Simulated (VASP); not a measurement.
The system is MgZrH5.

```
Mg Zr H
1.0
     3.25165    0.00000    0.00000
     0.00000    3.25165    0.00000
     0.00000    0.00000    5.85098
Mg Zr H
1 1 5
Direct
  0.50000 0.50000 0.00000
  0.00000 0.00000 0.50000
  0.00000 0.50000 0.30298
  0.00000 0.50000 0.69702
  0.50000 0.00000 0.30298
  0.50000 0.00000 0.69702
  0.00000 0.00000 0.00000
```

The cell was generated, and may not be a known phase.

```yaml
Program: VASP 6.6.1
Task: relaxation of cell and atoms
Functional: PBE
Potentials_or_basis: VASP PAW PBE potentials, release 64 (Mg, Zr_sv, H)
Cutoff: 600 eV
k_mesh: 6 × 6 × 4
Occupations: gaussian, width 0.1 eV
Spin: no spin polarisation
```

At the start: pressure -2.0 GPa; volume 8.84 Å³/atom.

Q: How do energy, volume and symmetry change on relaxing?

A: Over 9 steps the energy falls by 157.9 meV/atom and the volume is 7.76 Å³/atom (-12.2 %); space group P4/mmm (No. 123, to 0.1 Å) before and after.

The path:
| step | energy change (eV) | largest force (eV/Å) | pressure (GPa) | volume (Å³) |
| --- | --- | --- | --- | --- |
| 1 | 0.0000 | 0.5338 | -2.02 | 61.86 |
| 2 | -0.1437 | 0.4834 | -2.27 | 60.86 |
| 3 | -0.5708 | 0.3537 | -1.82 | 57.71 |
| 4 | -0.9807 | 0.1242 | 7.21 | 50.83 |
| 5 | -1.0425 | 0.4218 | 0.86 | 53.47 |
| 6 | -1.0503 | 0.3578 | 2.22 | 52.84 |
| 7 | -1.0920 | 0.1903 | 0.42 | 53.94 |
| 8 | -1.1026 | 0.0614 | -0.90 | 54.86 |
| 9 | -1.1053 | 0.0099 | 0.29 | 54.32 |

Final structure:
```
CELL_PARAMETERS angstrom
3.51121 0.00000 0.00000
0.00000 3.51121 0.00000
0.00000 0.00000 4.40597
ATOMIC_POSITIONS crystal
Mg 0.50000 0.50000 0.00000
Zr 0.00000 0.00000 0.50000
H 0.00000 0.50000 0.26465
H 0.00000 0.50000 0.73535
H 0.50000 0.00000 0.26465
H 0.50000 0.00000 0.73535
H 0.00000 0.00000 0.00000
```

Caveat: a cell axis changed by over 15 % at a fixed basis, so the end point is rough; an odd number of electrons without spin polarisation forces a metal; a magnetic or distorted state may lie lower.

The PBE cell relaxation behind this (7 atoms in its input) took 7.5 min on one MPI rank of Intel Xeon 8259CL. Launch command: `mpirun -np 1 vasp_std > vasp.out`. The host was shared, so the time is rough.
